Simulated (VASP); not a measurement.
# HgTe (F-43m) in VASP: single point with PBE

Aim: the single point of HgTe with PBE.

All numbers are computed with VASP 6.6.1; they aren't measurements. Logs are shortened: lines on timing, memory, paths and dates and some standing lists are left out, and cuts for length are marked.

## Step 1: The cell of the first run

The structure is cubic, space group F-43m (No. 216). The conventional cell has a = 6.651 Å, b = 6.651 Å, c = 6.651 Å, α = 90.00°, β = 90.00°, γ = 90.00°. Hg (site symmetry -43m) has 4 Te at 2.88 Å within 3.8 Å. Te (site symmetry -43m) has 4 Hg at 2.88 Å within 3.8 Å.

## Step 2: Single point, PBE

The input, INCAR:

```
PREC = Accurate
ENCUT = 500
EDIFF = 1E-6
ISMEAR = 0
SIGMA = 0.1
LREAL = F
LASPH = T
NELM = 120
ALGO = Normal
ISIF = 2
LWAVE = F
LCHARG = F
GGA = PE
NBANDS = 16
GGA_COMPAT = F
```

The input, KPOINTS:

```
regular mesh
0
Gamma
  12 12 12
```

The input, POSCAR:

```
HgTe
1.0
    0.0000000000      3.3254362889      3.3254362889
    3.3254362889      0.0000000000      3.3254362889
    3.3254362889      3.3254362889      0.0000000000
Hg Te
1 1
Direct
    0.0000000000      0.0000000000      0.0000000000
    0.2500000000      0.2500000000      0.2500000000
```

Potentials or basis: VASP PAW PBE potentials, release 64 (Hg, Te).

Command:

```console
cat potpaw_PBE.64/Hg/POTCAR potpaw_PBE.64/Te/POTCAR > POTCAR
mpirun -np 1 vasp_std > vasp.out
```

OUTCAR:

```text
PREC = Accurate
   ENCUT = 500
   EDIFF = 1E-6
   ISMEAR = 0
   LREAL = F
   LASPH = T
   NELM = 120
   ISIF = 2
   GGA = PE

 ion  position               nearest neighbor table
   1  0.000  0.000  0.000-   2 2.88   2 2.88   2 2.88   2 2.88
   2  0.250  0.250  0.250-   1 2.88   1 2.88   1 2.88   1 2.88

  LATTYP: Found a face centered cubic cell.
 ALAT       =     6.6508725778

  Lattice vectors:

 A1 = (   0.0000000000,   3.3254362889,   3.3254362889)
 A2 = (   3.3254362889,   0.0000000000,   3.3254362889)
 A3 = (   3.3254362889,   3.3254362889,   0.0000000000)

Analysis of symmetry for initial positions (statically):
=====================================================================
 Subroutine PRICEL returns:
 Original cell was already a primitive cell.

 Routine SETGRP: Setting up the symmetry group for a
 face centered cubic supercell.

 Subroutine GETGRP returns: Found 24 space group operations
 (whereof 24 operations were pure point group operations)
 out of a pool of 48 trial point group operations.

The static configuration has the point symmetry T_d .

Analysis of symmetry for dynamics (positions and initial velocities):
=====================================================================
 Subroutine PRICEL returns:
 Original cell was already a primitive cell.

 Routine SETGRP: Setting up the symmetry group for a
 face centered cubic supercell.

 Subroutine GETGRP returns: Found 24 space group operations
 (whereof 24 operations were pure point group operations)
 out of a pool of 48 trial point group operations.

The dynamic configuration has the point symmetry T_d .

 Subroutine INISYM returns: Found 24 space group operations
 (whereof 24 operations are pure point group operations),
 and found     1 'primitive' translations

----------------------------------------------------------------------------------------

                                     Primitive cell

  volume of cell :      73.5489

  direct lattice vectors                    reciprocal lattice vectors
     0.000000000  3.325436289  3.325436289    -0.150356211  0.150356211  0.150356211
     3.325436289  0.000000000  3.325436289     0.150356211 -0.150356211  0.150356211
     3.325436289  3.325436289  0.000000000     0.150356211  0.150356211 -0.150356211

  length of vectors
     4.702877101  4.702877101  4.702877101     0.260424597  0.260424597  0.260424597

  position of ions in fractional coordinates (direct lattice)
     0.000000000  0.000000000  0.000000000
     0.250000000  0.250000000  0.250000000

  ion indices of the primitive-cell ions
   primitive index   ion index
                 1           1
                 2           2

----------------------------------------------------------------------------------------

 KPOINTS: regular mesh

Automatic generation of k-mesh.
 Grid dimensions read from file:
 generate k-points for:   12   12   12

 Generating k-lattice:

  Cartesian coordinates                     Fractional coordinates (reciprocal lattice)
    -0.012529684  0.012529684  0.012529684     0.083333333  0.000000000  0.000000000
     0.012529684 -0.012529684  0.012529684     0.000000000  0.083333333  0.000000000
     0.012529684  0.012529684 -0.012529684     0.000000000  0.000000000  0.083333333

  Length of vectors
     0.021702050  0.021702050  0.021702050

  Shift w.r.t. Gamma in fractional coordinates (k-lattice)
     0.000000000  0.000000000  0.000000000

 Subroutine IBZKPT returns following result:
 ===========================================

 Found     72 irreducible k-points:

 Following reciprocal coordinates:
            Coordinates               Weight
  0.000000  0.000000  0.000000      1.000000
  0.083333  0.000000  0.000000      8.000000
  0.166667  0.000000  0.000000      8.000000
  0.250000  0.000000  0.000000      8.000000
  0.333333  0.000000  0.000000      8.000000
  0.416667  0.000000  0.000000      8.000000
[... 16 lines left out ...]
  0.500000  0.166667  0.000000     24.000000
 -0.416667  0.166667  0.000000     24.000000
 [... further k-points ...]
   k-points           NKPTS =     72   k-points in BZ     NKDIM =     72   number of bands    NBANDS=     16
   number of dos      NEDOS =    301   number of ions     NIONS =      2
   total plane-waves  NPLWV =  46656
   dimension x,y,z NGX =    36 NGY =   36 NGZ =   36
   dimension x,y,z NGXF=    72 NGYF=   72 NGZF=   72
   ions per type =               1   1
   NGX,Y,Z   is equivalent  to a cutoff of  12.73, 12.73, 12.73 a.u.
   NGXF,Y,Z  is equivalent  to a cutoff of  25.45, 25.45, 25.45 a.u.
 SYSTEM =  unknown system
   PREC   = accura    normal or accurate (medium, high low for compatibility)
   ISTART =      0    job   : 0-new  1-cont  2-samecut
   ICHARG =      2    charge: 1-file 2-atom 10-const
   ISPIN  =      1    spin polarized calculation?
   LNONCOLLINEAR =      F non collinear calculations
   LSORBIT =      F    spin-orbit coupling
   LASPH  =      T    aspherical Exc in radial PAW
   ENCUT  =  500.0 eV  36.75 Ry    6.06 a.u.   8.57  8.57  8.57*2*pi/ulx,y,z
   NELM   =    120;   NELMIN=  2; NELMDL= -5     # of ELM steps
   EDIFF  = 0.1E-05   stopping-criterion for ELM
   LREAL  =      F    real-space projection
   EDIFFG = 0.1E-04   stopping-criterion for IOM
   NSW    =      0    number of steps for IOM
   IBRION =     -1    ionic relax: 0-MD 1-quasi-New 2-CG
   NFREE  =      0    steps in history (QN), initial steepest desc. (CG)
   ISIF   =      2    stress and relaxation
   ISYM   =      2    0-nonsym 1-usesym 2-fastsym
   POTIM  = 0.5000    time-step for ionic-motion
   TEBEG  =    0.0;   TEEND  =   0.0 temperature during run
   PSTRESS=    0.0 pullay stress
   NELECT =      18.0000    total number of electrons
   NUPDOWN=      -1.0000    fix difference up-down
   EMIN   =  10.00;   EMAX   =-10.00  energy-range for DOS
   EFERMI =   0.00;   METHOD = LEGACY
   ISMEAR =     0;   SIGMA  =   0.10  broadening in eV -4-tet -1-fermi 0-gaus
   EFERMI_NEDOS =   21; number of points for ismear=-14 and -15
   IALGO  =     38    algorithm
   IMIX   =      4    mixing-type and parameters
     AMIX     =   0.40;   BMIX     =  1.00
     AMIX_MAG =   1.60;   BMIX_MAG =  1.00
  volume/ion in A,a.u.               =      36.77       248.17
  Fermi-wavevector in a.u.,A,eV,Ry     =   1.024017  1.935111 14.267208  1.048610
  Thomas-Fermi vector in A             =   2.157781
   LORBIT       =      0    0 simple, 1 ext, 2 COOP (PROOUT), +10 PAW based schemes
   GGA     = PE    functional components
   LHFCALC =     F    Hartree Fock is set to
   AEXX    =    0.0000 exact exchange contribution
   IVDW    =     0    specifies the selected vdW correction
   LEPSILON=     F    determine dielectric tensor
   LRPA    =     F    only Hartree local field effects (RPA)
 non-spin polarized calculation
 Gauss-broadening in eV      SIGMA  =   0.10
  energy-cutoff  :      500.00
  volume of cell :       73.55
 maximum number of plane-waves:      1893
 NGX is ok and might be reduce to    36

 number of electron      17.9999998 magnetization

 Free energy of the ion-electron system (eV)
  ---------------------------------------------------
  ext. energy  EPLUGINS =         0.00000000
  ---------------------------------------------------
  free energy    TOTEN  =        -3.65190899 eV

  energy without entropy =       -3.65174457  energy(sigma->0) =       -3.65182678

 E-fermi :   2.3053     XC(G=0):  -8.3579

 val. band max:        2.2336947391   @ k =   0.0000   0.0000   0.0000
 cond. band min:       2.5866688114   @ k =   0.0833   0.0000   0.0000
 fundamental gap:      0.3529740723
 Fermi energy:         2.3053316983

 k-point     1 :       0.0000    0.0000    0.0000
  band No.  band energies     occupation
      1      -9.1799      2.00000
      2      -4.6572      2.00000
      3      -4.6572      2.00000
      4      -4.6572      2.00000
      5      -4.2250      2.00000
      6      -4.2250      2.00000
[... 8 lines left out ...]
     15      11.6628      0.00000
     16      11.6628      0.00000

 k-point     2 :       0.0833    0.0000    0.0000
  band No.  band energies     occupation
      1      -9.1507      2.00000
      2      -4.6491      2.00000
      3      -4.6491      2.00000
      4      -4.6445      2.00000
      5      -4.2258      2.00000
      6      -4.2258      2.00000
[... 8 lines left out ...]
     15      11.2006      0.00000
     16      11.2006      0.00000

 k-point     3 :       0.1667    0.0000    0.0000
  band No.  band energies     occupation
      1      -9.0695      2.00000
      2      -4.6276      2.00000
      3      -4.6276      2.00000
      4      -4.5995      2.00000
      5      -4.2268      2.00000
      6      -4.2268      2.00000
[... 8 lines left out ...]
     15      10.7993      0.00000
     16      10.7993      0.00000

 k-point     4 :       0.2500    0.0000    0.0000
  band No.  band energies     occupation
      1      -8.9545      2.00000
      2      -4.6002      2.00000
      3      -4.6002      2.00000
      4      -4.5041      2.00000
      5      -4.2253      2.00000
      6      -4.2253      2.00000
[... 8 lines left out ...]
     15      10.7361      0.00000
     16      10.7361      0.00000
[... 324 lines left out ...]
 k-point    22 :       0.4167    0.1667    0.0000
  band No.  band energies     occupation
      1      -8.7354      2.00000
      2      -4.5513      2.00000
      3      -4.5184      2.00000
      4      -4.3233      2.00000
      5      -4.1999      2.00000
      6      -4.1518      2.00000
[... 8 lines left out ...]
     15      11.5997      0.00000
     16      12.2409      0.00000

 k-point    23 :       0.5000    0.1667    0.0000
  band No.  band energies     occupation
      1      -8.6705      2.00000
      2      -4.5386      2.00000
      3      -4.5120      2.00000
      4      -4.2604      2.00000
      5      -4.2038      2.00000
      6      -3.9864      2.00000
[... 8 lines left out ...]
     15      11.7779      0.00000
     16      12.2732      0.00000

 k-point    24 :      -0.4167    0.1667    0.0000
  band No.  band energies     occupation
      1      -8.6621      2.00000
      2      -4.5338      2.00000
      3      -4.5181      2.00000
      4      -4.2355      2.00000
      5      -4.2154      2.00000
      6      -3.9483      2.00000
[... 8 lines left out ...]
     15      11.4949      0.00000
     16      11.7465      0.00000

 [... further k-points ...]

------------------------ aborting loop because EDIFF is reached ----------------------------------------

  FORCE on cell =-STRESS in cart. coord.  units (eV):
  Direction    XX          YY          ZZ          XY          YZ          ZX
  --------------------------------------------------------------------------------------
  -------------------------------------------------------------------------------------
  Total        0.0209392      0.0209392      0.0209392      0.0000000      0.0000000      0.0000000
  in kB        0.4561355      0.4561355      0.4561355      0.0000000      0.0000000      0.0000000
  external PRESSURE =       0.4561355 kB  Pullay stress =       0.0000000 kB

 VOLUME and BASIS-vectors are now :
 -----------------------------------------------------------------------------
  energy-cutoff  :      500.00
  volume of cell :       73.55
      direct lattice vectors                 reciprocal lattice vectors
     0.000000000  3.325436289  3.325436289    -0.150356211  0.150356211  0.150356211
     3.325436289  0.000000000  3.325436289     0.150356211 -0.150356211  0.150356211
     3.325436289  3.325436289  0.000000000     0.150356211  0.150356211 -0.150356211

 POSITION                                       TOTAL-FORCE (eV/Angst)
 -----------------------------------------------------------------------------------
      0.00000      0.00000      0.00000        -0.000000      0.000000      0.000000
      1.66272      1.66272      1.66272         0.000000     -0.000000     -0.000000
 -----------------------------------------------------------------------------------
    total drift:                                0.000000      0.000000      0.000000

  FREE ENERGIE OF THE ION-ELECTRON SYSTEM (eV)
  ---------------------------------------------------
  free  energy   TOTEN  =        -3.6519089930 eV

  energy  without entropy=       -3.6517445673  energy(sigma->0) =       -3.65182678
```

Run time: 59 s. Hardware: 1 thread of Intel Xeon 8481C, shared host; peak memory 0.26 GiB.

Results:

```
Free energy            : -3.6519 eV
Pressure               : 0.0 GPa
Band gap on the k mesh : zero (filled and empty bands touch)
```

Levels at points of the mesh, in eV from the Fermi level:
| k point | band 7 | band 8 | band 9 | band 10 | band 11 | band 12 |
| --- | --- | --- | --- | --- | --- | --- |
| (0.00, 0.00, 0.00) | -1.00 | -0.07 | -0.07 | -0.07 | 4.30 | 4.30 |
| (0.50, 0.00, 0.00) | -5.02 | -0.90 | -0.90 | 0.63 | 5.04 | 5.04 |
| (0.50, 0.50, 0.00) | -5.05 | -2.00 | -2.00 | 1.84 | 2.64 | 7.85 |

Caveat: semilocal functionals underestimate gaps, and a narrow one can read as zero; spin-orbit coupling is left out, which moves the levels of the heavy elements.

The gap in the log of VASP goes by the Fermi energy; the results here count the filled bands.